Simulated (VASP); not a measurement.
Mg, 1 atom in the cell. The structure is cubic, space group Fm-3m (No. 225). The conventional cell has a = 4.431 Å, b = 4.431 Å, c = 4.431 Å, α = 90.00°, β = 90.00°, γ = 90.00°. Within 4.1 Å of Mg (site symmetry m-3m) lie 12 Mg at 3.13 Å.  This cell differs from its parent crystal: volume scaled by 0.9405.

```yaml
Program: VASP 6.6.1
Task: single point
Functional: PBE
Potentials_or_basis: VASP PAW PBE potentials, release 64 (Mg)
Cutoff: 520 eV
k_mesh: 13 × 13 × 13
Occupations: fermi-dirac, width 0.08 eV
Spin: no spin polarisation
Dipole_correction: no
Further_INCAR_settings: ALGO = Normal; EDIFF = 1e-06; NBANDS = 7
```

Potentials or basis: VASP PAW PBE potentials, release 64 (Mg).

Run with:

```bash
$ cat potpaw_PBE.64/Mg/POTCAR > POTCAR
$ mpirun -np 1 vasp_std > vasp.out
```

Hardware: 1 thread of Intel(R) Xeon(R) Platinum 8375C CPU @ 2.90GHz (Ice Lake), on a shared host.

Question: How long does it take, and how much memory?

Answer: Run time: 5.1 s on 1 thread of Intel(R) Xeon(R) Platinum 8375C CPU @ 2.90GHz (Ice Lake) (shared host), peak memory 0.14 GiB. Counts: scf iterations 9, k points 84.
